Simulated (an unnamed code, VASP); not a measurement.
**Two plane-wave programs on Cd6Te**

The input INCAR:

```
SYSTEM = Cd6Te
ALGO     = Normal         ! electronic algorithm
EDIFF    = 1E-7           ! SCF threshold, eV
EDIFFG   = -0.08          ! ionic threshold
ENCUT    = 600            ! plane-wave cutoff, eV
GGA      = PE             ! functional
IBRION   = 2              ! ionic algorithm
ISIF     = 3              ! what is computed and relaxed
ISMEAR   = 0              ! smearing method
LASPH    = .TRUE.         ! aspherical terms in the spheres
LCHARG   = .FALSE.        ! write CHGCAR
LREAL    = .FALSE.        ! projectors in reciprocal space
LWAVE    = .FALSE.        ! write WAVECAR
NELM     = 100            ! most SCF steps
NSW      = 36             ! ionic steps
PREC     = Accurate       ! precision mode
SIGMA    = 0.2            ! smearing width, eV
```

KPOINTS

```
k-points
0
G
  4 4 2
  0 0 0
```

POSCAR

```
Cd6Te
1.0
    5.1600000000      0.0000000000      0.0000000000
   -2.5800000000      4.4686910800      0.0000000000
    0.0000000000      0.0000000000      7.4000000000
Cd Te
6 1
Direct
    0.6667000000      0.6667000000      0.3100000000
    0.3333000000      0.0000000000      0.3100000000
    0.0000000000      0.6667000000      0.6900000000
    0.0000000000      0.3333000000      0.3100000000
    0.6667000000      0.0000000000      0.6900000000
    0.3333000000      0.3333000000      0.6900000000
    0.0000000000      0.0000000000      0.0000000000
```

Input for the unnamed code:

```yaml
crystal:
  lattice:
    - [5.16, 0.0, 0.0]
    - [-2.58, 4.46869108, 0.0]
    - [0.0, 0.0, 7.4]
  atoms:
    - { symbol: Cd, position: [0.6667, 0.6667, 0.31] }
    - { symbol: Cd, position: [0.3333, 0.0, 0.31] }
    - { symbol: Cd, position: [0.0, 0.6667, 0.69] }
    - { symbol: Cd, position: [0.0, 0.3333, 0.31] }
    - { symbol: Cd, position: [0.6667, 0.0, 0.69] }
    - { symbol: Cd, position: [0.3333, 0.3333, 0.69] }
    - { symbol: Te, position: [0.0, 0.0, 0.0] }
basis:
  ecutwfc: 420
kpoints:
  mp_grid: { grid: [4, 4, 2] }
hamiltonian:
  xc: pbe
scf:
  occupations: { method: gaussian, width: 0.2 }
  lower_state_search: "off"
output:
  forces: true
  stress: true
  eigenvalues: true
relax:
  adjacent_minimum: "off"
  f_tol: 0.08
  max_steps: 16
  cell: { stress_tol: 0.8 }
```

Alike in both runs: task relaxation of cell and atoms; functional PBE; k mesh 4 × 4 × 2; occupations gaussian, width 0.2 eV; no spin polarisation.

```csv
,VASP,unnamed code
version,VASP 6.6.1,unnamed code
potentials or method,"VASP PAW PBE potentials, release 64 (Cd, Te)","scalar-relativistic, plane waves, PAW"
plane-wave cutoff (eV),600,420
valence electrons in the cell,78,136
```

|  | VASP | unnamed code | unnamed code less VASP |
| --- | --- | --- | --- |
| gap on the k mesh at the Fermi level, each at its own relaxed structure (eV) | none | none | - |
| relaxed volume (Å³/atom) | 27.29 | 27.23 | -0.055 |
| relaxed length of the cell vector where the two differ most in proportion (Å) | 7.761 | 7.800 | +0.0384 |

A gap of «none» marks a metal or a gap that the smearing closes. VASP's potentials hold 78 valence electrons a cell and the unnamed code's 136, so a difference there can come from the potentials and not from the codes.

The k mesh is coarse, so the values compare programs but aren't converged. Spin-orbit coupling is off throughout.

Run times:

|  | unnamed code | VASP |
| --- | --- | --- |
| wall time | 32 s | not given |
| run on | 1 thread | 1 core |
| processor | Intel Xeon Platinum 8175M (Skylake/Cascade Lake) | Intel Xeon 6975P-C (Granite Rapids) |
| launch command | `dft run input.yaml --threads 1 --pin off --max-ram 2560MiB --backend cpu --events-out ev --progress --plain --runs-dir out` | `mpirun -np 1 vasp_std > vasp.out` |

Each run was timed once on a host shared with other jobs, which can slow it. The unnamed code's time covers its whole relaxation, of 4 steps. The unnamed code was a development build. These times show the scale of the cost.
